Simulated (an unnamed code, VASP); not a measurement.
# Ru8N in VASP and in the unnamed code

```
CELL_PARAMETERS angstrom
5.39519 0.00000 0.00000
-2.69759 4.67237 0.00000
0.00000 0.00000 25.03831
ATOMIC_POSITIONS crystal
Ru 0.33333 0.16667 0.15976
Ru 0.33333 0.66667 0.15976
Ru 0.83333 0.16667 0.15976
Ru 0.83333 0.66667 0.15976
Ru 0.16667 0.33333 0.24494
Ru 0.16667 0.83333 0.24494
Ru 0.66667 0.33333 0.24494
Ru 0.66667 0.83333 0.24494
Ru 0.33333 0.16667 0.32997
Ru 0.33333 0.66667 0.32997
Ru 0.83333 0.16667 0.32997
Ru 0.83333 0.66667 0.32997
Ru 0.16667 0.33333 0.41290
Ru 0.16667 0.83333 0.41290
Ru 0.66667 0.33333 0.41290
Ru 0.66667 0.83333 0.41290
N 0.16667 0.41667 0.53272
N 0.16667 0.41667 0.57665
```

Alike in both runs: task single point; functional PBE; dispersion D3(BJ); k mesh 6 × 6 × 1; occupations gaussian, width 0.1 eV; no spin polarisation.

|  | VASP | unnamed code |
| --- | --- | --- |
| version | VASP 6.6.1 | unnamed code |
| potentials or method | VASP PAW PBE potentials, release 64 (Ru_pv, N) | scalar-relativistic, plane waves, PAW |
| plane-wave cutoff (eV) | 520 | 420 |
| valence electrons in the cell | 234 | 266 |

The unnamed code gave:

| Item | Value |
| --- | --- |
| gap on the k mesh at the Fermi level (eV) | none |
| rms of the force components (eV/Å) | 0.228 |
| work function, face that differs most (eV) | 5.08 |

Question: Estimate VASP's values.

Answer: gap on the k mesh at the Fermi level (eV): none; rms of the force components (eV/Å): 0.485; work function, face that differs most (eV): 5.08.

Atom by atom the forces differ by 0.344 eV/Å (rms over components). A gap of «none» marks a metal or a gap that the smearing closes. One of these differences is far larger than is usual between the two programs; its cause wasn't traced. VASP's potentials hold 234 valence electrons a cell and the unnamed code's 266, so a difference there can come from the potentials and not from the codes. The unnamed code's warnings: xc potential rough in thin density.

Noted on VASP's run: the standard files for N, O and F lose accuracy on very short bonds.

Cost of the runs:

|  | VASP | unnamed code |
| --- | --- | --- |
| wall time | not given | 98 s |
| run on | 4 cores (one MPI rank each) | 4 threads |
| processor | Intel Xeon Platinum 8259CL (Skylake/Cascade Lake) | Arm Neoverse V1 |
| launch command | `mpirun -np 4 vasp_std > vasp.out` | `dft run input.yaml --threads 4 --pin off --max-ram 12288MiB --backend cpu --events-out ev --progress --plain --runs-dir out` |

Each run was timed once on a host shared with other jobs, which can slow it. A run may also have computed things that aren't shown. The unnamed code was a development build. These times show the scale of the cost.
